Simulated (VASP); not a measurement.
# Li2ClF: single point with r2SCAN+D3(BJ)

Crystal: Li2ClF.

```
F Li Cl
1.0
     3.34315    0.00000    0.00000
     0.00000    3.34315    0.00000
     0.00000    0.00000    4.60128
F Li Cl
1 2 1
Direct
  0.00000 0.00000 0.00000
  0.00000 0.00000 0.50000
  0.50000 0.50000 0.00000
  0.50000 0.50000 0.50000
```

```json
{
 "Program": "VASP 6.6.1",
 "Task": "single point",
 "Functional": "r2SCAN",
 "Dispersion": "D3(BJ)",
 "Potentials or basis": "VASP PAW PBE potentials, release 64 (F, Li_sv, Cl)",
 "Cutoff": "830 eV",
 "k mesh": "6 × 6 × 4",
 "Occupations": "gaussian, width 0.01 eV",
 "Spin": "no spin polarisation"
}
```

| Quantity | Value |
| --- | --- |
| Pressure | -1.6 GPa |
| Band gap on the k mesh | 7.30 eV |
| Dispersion energy per atom | -0.091 eV |

Stress tensor (GPa, compression positive):
```
-1.53  0.00  0.00
 0.00 -1.53  0.00
 0.00  0.00 -1.63
```

Levels at points of the mesh, in eV from the valence-band top:
| k point | band 7 | band 8 | band 9 | band 10 | band 11 | band 12 | band 13 | band 14 |
| --- | --- | --- | --- | --- | --- | --- | --- | --- |
| (0.00, 0.00, 0.00) | -1.14 | -0.27 | -0.08 | -0.08 | 7.77 | 10.23 | 11.25 | 14.08 |
| (0.50, 0.00, 0.00) | -1.47 | -1.28 | -0.66 | -0.03 | 9.73 | 10.43 | 10.47 | 11.83 |
| (0.50, 0.50, 0.00) | -1.28 | -1.09 | -0.99 | -0.99 | 10.09 | 11.01 | 11.01 | 12.75 |
| (0.00, 0.00, 0.50) | -0.79 | -0.79 | -0.47 | -0.47 | 10.14 | 10.62 | 10.64 | 11.64 |
| (0.50, 0.00, 0.50) | -0.64 | -0.51 | -0.28 | 0.00 | 7.30 | 9.60 | 11.63 | 11.84 |
| (0.50, 0.50, 0.50) | -1.59 | -1.59 | -1.06 | -1.03 | 10.10 | 10.10 | 10.98 | 12.95 |

It took 2.5 min on 1 thread of Intel Xeon 8481C, with other jobs on the host, peak memory 0.25 GiB.

Caveat: the PAW data sets were made with another functional, which shifts forces and pressure a little. A k mesh can miss the band edges.
